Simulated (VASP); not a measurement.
# TaS2 (l.b) in VASP: single point with LDA

Aim: the single point of TaS2 (l.b) with LDA.

Everything below comes from runs of VASP 6.6.1. Logs are shortened: lines on timing, memory, paths and dates and some standing lists are left out, and cuts for length are marked.

## 1. The cell of the first run

The cell holds a slab with vacuum, 3 atoms: a = 3.260 Å, b = 3.260 Å, c = 24.480 Å, α = 90.00°, β = 90.00°, γ = 120.00°.

## 2. Single point, LDA

INCAR

```
PREC = Accurate
ENCUT = 400
EDIFF = 1E-6
ISMEAR = 0
SIGMA = 0.04
LREAL = False
LASPH = True
NELM = 120
ALGO = Normal
ISIF = 2
LWAVE = False
LCHARG = False
LDIPOL = True
IDIPOL = 3
DIPOL = 0.5 0.5 0.627
NBANDS = 18
GGA_COMPAT = False
NELMDL = -8
```

KPOINTS

```
Automatic mesh
0
Gamma
  12 12 1
```

POSCAR

```
TaS2
1.0
    3.2604540225      0.0000000000      0.0000000000
   -1.6302270112      2.8236360114      0.0000000000
    0.0000000000      0.0000000000     24.4800000000
S Ta
2 1
Direct
    0.0000000000      0.0000000000      0.5633581786
    0.0000000000      0.0000000000      0.6904933303
    0.3333333333      0.6666666667      0.6267515014
```

Potentials or basis: VASP PAW LDA potentials, release 64 (S, Ta_pv).

Started as:

```
> cat potpaw_LDA.64/S/POTCAR potpaw_LDA.64/Ta_pv/POTCAR > POTCAR
> mpirun -np 1 vasp_std > vasp.out
```

OUTCAR:

```text
PREC = Accurate
   ENCUT = 400
   EDIFF = 1E-6
   ISMEAR = 0
   LREAL = False
   LASPH = True
   NELM = 120
   ISIF = 2
   NELMDL = -8

 ion  position               nearest neighbor table
   1  0.000  0.000  0.563-   3 2.44   3 2.44   3 2.44
   2  0.000  0.000  0.690-   3 2.45   3 2.45   3 2.45
   3  0.333  0.667  0.627-   1 2.44   1 2.44   1 2.44   2 2.45   2 2.45   2 2.45

  LATTYP: Found a hexagonal cell.
 ALAT       =     3.2604540225
 C/A-ratio  =     7.5081567877

  Lattice vectors:

 A1 = (   3.2604540225,   0.0000000000,   0.0000000000)
 A2 = (  -1.6302270112,   2.8236360114,   0.0000000000)
 A3 = (   0.0000000000,   0.0000000000,  24.4800000000)

Analysis of symmetry for initial positions (statically):
=====================================================================
 Subroutine PRICEL returns:
 Original cell was already a primitive cell.

 Routine SETGRP: Setting up the symmetry group for a
 hexagonal supercell.

 Subroutine GETGRP returns: Found  6 space group operations
 (whereof  6 operations were pure point group operations)
 out of a pool of 24 trial point group operations.

The static configuration has the point symmetry C_3v.

Analysis of symmetry for dynamics (positions and initial velocities):
=====================================================================
 Subroutine PRICEL returns:
 Original cell was already a primitive cell.

 Routine SETGRP: Setting up the symmetry group for a
 hexagonal supercell.

 Subroutine GETGRP returns: Found  6 space group operations
 (whereof  6 operations were pure point group operations)
 out of a pool of 24 trial point group operations.

The dynamic configuration has the point symmetry C_3v.

 Subroutine INISYM returns: Found  6 space group operations
 (whereof  6 operations are pure point group operations),
 and found     1 'primitive' translations

----------------------------------------------------------------------------------------

                                     Primitive cell

  volume of cell :     225.3711

  direct lattice vectors                    reciprocal lattice vectors
     3.260454022  0.000000000  0.000000000     0.306705751  0.177076648  0.000000000
    -1.630227011  2.823636011  0.000000000     0.000000000  0.354153296  0.000000000
     0.000000000  0.000000000 24.480000000     0.000000000  0.000000000  0.040849673

  length of vectors
     3.260454022  3.260454023 24.480000000     0.354153296  0.354153296  0.040849673

  position of ions in fractional coordinates (direct lattice)
     0.000000000  0.000000000  0.563358179
     0.000000000  0.000000000  0.690493330
[... 83 lines left out ...]
   PSTRESS=    0.0 pullay stress
   NELECT =      23.0000    total number of electrons
   NUPDOWN=      -1.0000    fix difference up-down
   EMIN   =  10.00;   EMAX   =-10.00  energy-range for DOS
   EFERMI =   0.00;   METHOD = LEGACY
   ISMEAR =     0;   SIGMA  =   0.04  broadening in eV -4-tet -1-fermi 0-gaus
   EFERMI_NEDOS =   21; number of points for ismear=-14 and -15
   IALGO  =     38    algorithm
   IMIX   =      4    mixing-type and parameters
     AMIX     =   0.40;   BMIX     =  1.00
     AMIX_MAG =   1.60;   BMIX_MAG =  1.00
  volume/ion in A,a.u.               =      75.12       506.96
  Fermi-wavevector in a.u.,A,eV,Ry     =   0.765041  1.445718  7.963323  0.585288
  Thomas-Fermi vector in A             =   1.865075
   LORBIT       =      0    0 simple, 1 ext, 2 COOP (PROOUT), +10 PAW based schemes
   GGA     = CA    functional components
   LHFCALC =     F    Hartree Fock is set to
   AEXX    =    0.0000 exact exchange contribution
   IVDW    =     0    specifies the selected vdW correction
   LEPSILON=     F    determine dielectric tensor
   LRPA    =     F    only Hartree local field effects (RPA)
 non-spin polarized calculation
 Gauss-broadening in eV      SIGMA  =   0.04
  energy-cutoff  :      400.00
  volume of cell :      225.37
 maximum number of plane-waves:      4117
 NGX is ok and might be reduce to    24
   NGX = 11   NGY = 11   NGZ = 79

 dipolmoment           0.000000      0.000000     -0.000002 electrons x Angstroem

 number of electron      22.9999998 magnetization

 dipolmoment           0.000000      0.000000      0.001072 electrons x Angstroem

 Free energy of the ion-electron system (eV)
  ---------------------------------------------------
  ext. energy  EPLUGINS =         0.00000000
  ---------------------------------------------------
  free energy    TOTEN  =       -25.41327680 eV

  energy without entropy =      -25.41197140  energy(sigma->0) =      -25.41262410

 E-fermi :  -3.4348     XC(G=0):  -3.1227

 val. band max:       -3.4393867062   @ k =   0.2500   0.0000   0.0000
 cond. band min:      -3.3461872496   @ k =   0.3333   0.1667   0.0000
 fundamental gap:      0.0931994565
 Fermi energy:        -3.4348351330

 k-point     1 :       0.0000    0.0000    0.0000
  band No.  band energies     occupation
      1     -37.5822      2.00000
      2     -37.4110      2.00000
      3     -37.4110      2.00000
      4     -17.5398      2.00000
      5     -15.8632      2.00000
      6      -9.1539      2.00000
[... 376 lines left out ...]
      5     -15.1833      2.00000
      6      -8.5655      2.00000
[... 10 lines left out ...]
     17       3.7722      0.00000
     18       4.0637      0.00000

------------------------ aborting loop because EDIFF is reached ----------------------------------------

 vacuum level on the upper side and lower side of the slab       (xc-potential included)         0.001        -0.020

  FORCE on cell =-STRESS in cart. coord.  units (eV):
  Direction    XX          YY          ZZ          XY          YZ          ZX
  --------------------------------------------------------------------------------------
  -------------------------------------------------------------------------------------
  Total        0.4527474      0.4527474     -0.0177367      0.0000000      0.0000000      0.0000000
  in kB        3.2186097      3.2186097     -0.1260910      0.0000000      0.0000000      0.0000000
  external PRESSURE =       2.1037094 kB  Pullay stress =       0.0000000 kB

 VOLUME and BASIS-vectors are now :
 -----------------------------------------------------------------------------
  energy-cutoff  :      400.00
  volume of cell :      225.37
      direct lattice vectors                 reciprocal lattice vectors
     3.260454022  0.000000000  0.000000000     0.306705751  0.177076648  0.000000000
    -1.630227011  2.823636011  0.000000000     0.000000000  0.354153296  0.000000000
     0.000000000  0.000000000 24.480000000     0.000000000  0.000000000  0.040849673

 POSITION                                       TOTAL-FORCE (eV/Angst)
 -----------------------------------------------------------------------------------
      0.00000      0.00000     13.79101         0.000000      0.000000     -0.055037
      0.00000      0.00000     16.90328        -0.000000      0.000000     -0.049667
     -0.00000      1.88242     15.34288         0.000000      0.000000      0.104704
 -----------------------------------------------------------------------------------
    total drift:                               -0.000000     -0.000000     -0.000029

  FREE ENERGIE OF THE ION-ELECTRON SYSTEM (eV)
  ---------------------------------------------------
  free  energy   TOTEN  =       -25.4132767964 eV

  energy  without entropy=      -25.4119713968  energy(sigma->0) =      -25.41262410

 vacuum level on the upper side and lower side of the slab         2.703         2.692
```

Wall time 3.6 min (1 thread of AMD EPYC 7R13, shared host); peak memory 0.21 GiB.

What came out:

* Free energy: -25.4133 eV
* Largest force: 0.105 eV/Å

Forces on the atoms (eV/Å):
```
S    0.000  0.000 -0.055
S    0.000  0.000 -0.050
Ta   0.000  0.000  0.105
```

Levels at points of the mesh, in eV from the Fermi level:
```csv
k point,band 8,band 9,band 10,band 11,band 12,band 13,band 14,band 15
"(0.00, 0.00, 0.00)",-2.34,-1.58,-1.13,-1.13,0.96,3.50,3.50,3.61
"(0.50, 0.00, 0.00)",-3.83,-2.87,-1.54,-1.02,-0.23,3.95,4.31,4.61
```

Caveat: spin-orbit coupling is left out, which moves the levels of the heavy elements.
